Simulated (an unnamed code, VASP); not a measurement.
## Na2IrBr: VASP beside the unnamed code

```
Na Ir Br
1.0
     4.09542    0.00000    0.00000
     0.00000    6.98053    0.00000
     0.00000   -2.39287    6.67235
Na Ir Br
4 2 2
Direct
  0.02037 0.76842 0.25537
  0.52121 0.76797 0.75364
  0.02121 0.23203 0.74636
  0.52037 0.23158 0.24463
  0.52013 0.50073 0.00034
  0.02013 0.49927 0.49966
  0.02162 0.99945 0.99954
  0.52162 0.00055 0.50046
```

Alike in both runs: task single point; functional r2SCAN; k mesh 5 × 3 × 3; occupations gaussian, width 0.1 eV; no spin polarisation.

|  | VASP | unnamed code |
| --- | --- | --- |
| version | VASP 6.6.1 | unnamed code |
| potentials or method | VASP PAW PBE potentials, release 64 (Na_pv, Ir, Br) | PAW plane waves |
| plane-wave cutoff (eV) | 520 | 500 |
| valence electrons in the cell | 60 | 84 |

VASP gave:

| Property | Result |
| --- | --- |
| gap on the k mesh at the Fermi level (eV) | none |
| pressure (GPa) | 0.4 |
| traceless stress, the component that is largest in VASP (GPa) | 4.19 |
| rms of the force components (eV/Å) | 0.032 |

Question: Which values does the unnamed code return?

Answer: gap on the k mesh at the Fermi level (eV): none; pressure (GPa): 0.5; traceless stress, the component that is largest in VASP (GPa): 4.20; rms of the force components (eV/Å): 0.029.

VASP's potentials were made for PBE, not for r2SCAN. Atom by atom the forces differ by 0.007 eV/Å (rms over components). A gap of «none» marks a metal or a gap that the smearing closes. VASP's potentials hold 60 valence electrons a cell and the unnamed code's 84, so a difference there can come from the potentials and not from the codes.

Neither program's run includes spin-orbit coupling.

Cost of the runs:

|  | VASP | unnamed code |
| --- | --- | --- |
| wall time | not given | 43 s |
| run on | 1 core | 1 thread |
| processor | AMD EPYC 9R45 (Zen 5) | Intel Xeon 6975P-C (Granite Rapids) |
| launch command | `mpirun -np 1 vasp_std > vasp.out` | `dft run input.yaml --threads 1 --pin off --max-ram 2560MiB --backend cpu --events-out ev --progress --plain --runs-dir out` |

Each time is that of a single run on a host shared with other jobs, which can slow it. A run may also have computed things that aren't shown. The unnamed code was a development build.
